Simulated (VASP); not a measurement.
Input of a VASP 6.6.1 run:

The input INCAR:

```
ALGO = Normal
EDIFF = 1E-6
ENCUT = 500
GGA = PE
GGA_COMPAT = F
ISIF = 2
ISMEAR = 1
LASPH = T
LCHARG = F
LREAL = F
LWAVE = F
NBANDS = 15
NELM = 120
PREC = Accurate
SIGMA = 0.025
```

File KPOINTS:

```
k-points
0
Gamma
  7 7 7
```

POSCAR

```
CaS
1.0
    0.0000000000      2.8430000000      2.8430000000
    2.8430000000      0.0000000000      2.8430000000
    2.8430000000      2.8430000000      0.0000000000
Ca S
1 1
Direct
    0.0000000000      0.0000000000      0.0000000000
    0.5000000000      0.5000000000      0.5000000000
```

Potentials or basis: VASP PAW PBE potentials, release 64 (Ca_sv, S).

Run with:

```bash
$ cat potpaw_PBE.64/Ca_sv/POTCAR potpaw_PBE.64/S/POTCAR > POTCAR
$ mpirun -np 1 vasp_std > vasp.out
```

Q: Estimate the band gap on the k mesh.

A: 2.41 eV (least direct gap 3.20 eV).

Q: Estimate the pressure.

A: 0.9 GPa.

Caveat: an odd mesh through Γ misses points on the zone boundary, where band edges can lie. PBE gaps usually lie below the measured ones, often by a third to a half.

The PBE single point behind this (2 atoms in its input) needed 31 s on one MPI rank of Intel Xeon 8259CL. The host was shared with other jobs, which can slow a run.
